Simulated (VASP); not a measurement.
Set up this calculation in VASP 6.6.1, as the native input.

* Task: relaxation of the atoms
* Functional: PBE
* Potentials or basis: VASP PAW PBE potentials, release 64 (B, N)
* Cutoff: 520 eV
* k mesh: 10 × 6 × 10
* Occupations: gaussian, width 0.02 eV
* Spin: no spin polarisation
* Dipole correction: no
* Further INCAR settings: ALGO = Normal; EDIFF = 1e-07; IBRION = 2; EDIFFG = -0.005; NSW = 80

The structure of BN lies in POSCAR:

```
BN
1.0
    2.5630169028      0.0000000000      0.0000000000
    0.0000000000      3.6246532646      0.0000000000
    0.0000000000      0.0000000000      2.5630169028
B N
2 2
Direct
    0.0000000000      0.0000000000      0.0000000000
    0.5000000000      0.5000000000      0.5000000000
    0.0000000000      0.2500000000      0.5000000000
    0.5000000000      0.7500000000      0.0000000000
```

These files were run (other wordings do the same):

INCAR

```
SYSTEM = BN
  PREC = Accurate
  ENCUT = 520
  EDIFF = 1E-7
  ISMEAR = 0
  SIGMA = 0.02
  LREAL = .FALSE.
  LASPH = .TRUE.
  NELM = 120
  ALGO = Normal
  ISIF = 2
  LWAVE = .FALSE.
  LCHARG = .FALSE.
  GGA = PE
  IBRION = 2
  NSW = 80
  EDIFFG = -0.005
  GGA_COMPAT = .FALSE.
  NELMIN = 4
```

KPOINTS

```
regular mesh
0
G
  10 6 10
  0 0 0
```

Potentials or basis: VASP PAW PBE potentials, release 64 (B, N).

Launch:

```sh
$ cat potpaw_PBE.64/B/POTCAR potpaw_PBE.64/N/POTCAR > POTCAR
$ mpirun -np 1 vasp_std > vasp.out
```

It gave:

| Quantity | Value |
| --- | --- |
| Pressure after relaxing | 0.2 GPa |
| Band gap on the k mesh | 4.45 eV |

Caveat: the relaxation stopped at its first step, so nothing moved.

Run time: 18 s on 1 thread of Intel(R) Xeon(R) Processor (Emerald Rapids), on a shared host, peak memory 0.14 GiB.
